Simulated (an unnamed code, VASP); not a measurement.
# Two plane-wave programs on ZrSe2

Contents of POSCAR:

```
ZrSe2
1.0
    3.7980000000      0.0000000000      0.0000000000
   -1.8990000000      3.2891644836      0.0000000000
    0.0000000000      0.0000000000      6.1920000000
Zr Se
1 2
Direct
    0.0000000000      0.0000000000      0.0000000000
    0.3333333333      0.6666666667      0.2500000000
    0.6666666667      0.3333333333      0.7500000000
```

INCAR.step1

```
SYSTEM = ZrSe2
  PREC = Accurate
  ENCUT = 550
  ISMEAR = -1
  SIGMA = 0.1
  LREAL = .False.
  LASPH = .True.
  NELM = 120
  GGA = PE
  ALGO = Normal
  EDIFF = 1E-5
  LWAVE = .True.
  LCHARG = .False.
  GGA_COMPAT = .False.
  IBRION = 2
  ISIF = 3
  EDIFFG = -0.005
  NELMIN = 4
  NSW = 100
```

File INCAR.step2:

```
SYSTEM = ZrSe2
  PREC = Accurate
  ENCUT = 550
  EDIFF = 1E-7
  ISMEAR = -1
  SIGMA = 0.1
  LREAL = .False.
  LASPH = .True.
  NELM = 120
  ALGO = Normal
  ISIF = 3
  LWAVE = .False.
  LCHARG = .False.
  METAGGA = R2SCAN
  LMIXTAU = .True.
  IBRION = 2
  NSW = 100
  EDIFFG = -0.002
  ISTART = 1
  GGA_COMPAT = .False.
  NELMIN = 4
```

Contents of KPOINTS:

```
regular mesh
0
Gamma
  12 12 6
  0 0 0
```

Input for the unnamed code:

```yaml
crystal:
  lattice:
    - [3.79800000001, 0.0, 0.0]
    - [-1.89900000001, 3.28916448358, 0.0]
    - [0.0, 0.0, 6.192]
  atoms:
    - { symbol: Zr, position: [0.0, 0.0, 0.0] }
    - { symbol: Se, position: [0.333333333333, 0.666666666667, 0.25] }
    - { symbol: Se, position: [0.666666666667, 0.333333333333, 0.75] }
kpoints:
  mp_grid: { grid: [12, 12, 6] }
scf:
  occupations: { method: fermi_dirac, width: 0.1 }
hamiltonian:
  xc: r2scan
  pseudopotentials: { kind: paw }
relax:
  f_tol: 0.002
  max_steps: 80
  cell: {}
output:
  forces: true
  stress: true
```

Alike in both runs: task relaxation of cell and atoms; functional r2SCAN; k mesh 12 × 12 × 6; occupations fermi-dirac, width 0.1 eV; no spin polarisation.

```csv
,VASP,unnamed code
version,VASP 6.6.1,unnamed code
potentials or method,"VASP PAW PBE potentials, release 64 (Zr_sv, Se)","PAW with the unnamed code's default frozen-core files, scalar-relativistic"
plane-wave cutoff (eV),550,500
valence electrons in the cell,24,44
```

The unnamed code gave:

| Quantity | Value |
| --- | --- |
| relaxed volume (Å³/atom) | 26.88 |
| relaxed length of the cell vector where the two differ most in proportion (Å) | 6.416 |

Problem. Which values does VASP return?

Solution. Relaxed volume (Å³/atom): 26.87; relaxed length of the cell vector where the two differ most in proportion (Å): 6.414.

VASP's potentials were made for PBE, not for r2SCAN. VASP's potentials hold 24 valence electrons a cell and the unnamed code's 44, so a difference there can come from the potentials and not from the codes.

Run times:

|  | unnamed code | VASP |
| --- | --- | --- |
| wall time | 73 s | not given |
| run on | 2 threads | 1 core |
| processor | Arm Neoverse V1 | virtual AMD Turin |
| launch command | `dft run input.yaml --threads 2 --pin off --max-ram 5120MiB --backend cpu --events-out ev --progress --plain --runs-dir out` | `mpirun -np 1 vasp_std > vasp.out` |

Each time is that of a single run on a host shared with other jobs, which can slow it. The unnamed code's time covers its whole relaxation, of 7 steps. The unnamed code was a development build.
